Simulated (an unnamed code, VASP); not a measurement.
**One calculation of Hf3As4, two programs**

```xyz
7
Lattice="5.5322 0.0000 0.0000 0.0000 5.5322 0.0000 0.0000 0.0000 5.5322" Properties=species:S:1:pos:R:3 pbc="T T T"
Hf    0.0000    0.0000    2.7661
Hf    2.7661    0.0000    0.0000
Hf    0.0000    2.7661    0.0000
As    1.5728    3.9594    1.5728
As    3.9594    1.5728    1.5728
As    1.5728    1.5728    3.9594
As    3.9594    3.9594    3.9594
```

Change from the starting cell: species swapped into the Sn3As4 type (P-43m, No. 215).

Alike in both runs: task relaxation of cell and atoms; functional PBE; k mesh 4 × 4 × 4; occupations gaussian, width 0.1 eV; no spin polarisation.

|  | VASP | unnamed code |
| --- | --- | --- |
| version | VASP 6.6.1 | unnamed code |
| potentials or method | VASP PAW PBE potentials, release 64 (Hf_pv, As), cutoff 600 eV | scalar-relativistic, plane waves, PAW |
| valence electrons in the cell | 50 | 138 |

The unnamed code gave:

| Item | Value |
| --- | --- |
| gap on the k mesh at the Fermi level, each at its own relaxed structure (eV) | 1.06 |
| relaxed volume (Å³/atom) | 28.80 |
| relaxed length of the cell vector where the two differ most in proportion (Å) | 5.864 |

Which values does VASP return?

gap on the k mesh at the Fermi level, each at its own relaxed structure (eV): 1.05; relaxed volume (Å³/atom): 28.88; relaxed length of the cell vector where the two differ most in proportion (Å): 5.869.

VASP's potentials hold 50 valence electrons a cell and the unnamed code's 138, so a difference there can come from the potentials and not from the codes.

Neither program's run includes spin-orbit coupling. Noted on VASP's run: the volume moved by over 15 %.

Time and hardware:

|  | VASP | unnamed code |
| --- | --- | --- |
| wall time | not given | 92 s |
| run on | 1 core | 1 thread |
| processor | Intel Xeon 8259CL | Arm Neoverse V1 |
| launch command | `mpirun -np 1 vasp_std > vasp.out` | `dft run input.yaml --threads 1 --pin off --max-ram 2048MiB --backend cpu --events-out ev --progress --plain --runs-dir out` |

Each run was timed once on a host shared with other jobs, which can slow it. The unnamed code's time covers its whole relaxation, of 5 steps. The unnamed code was a development build.
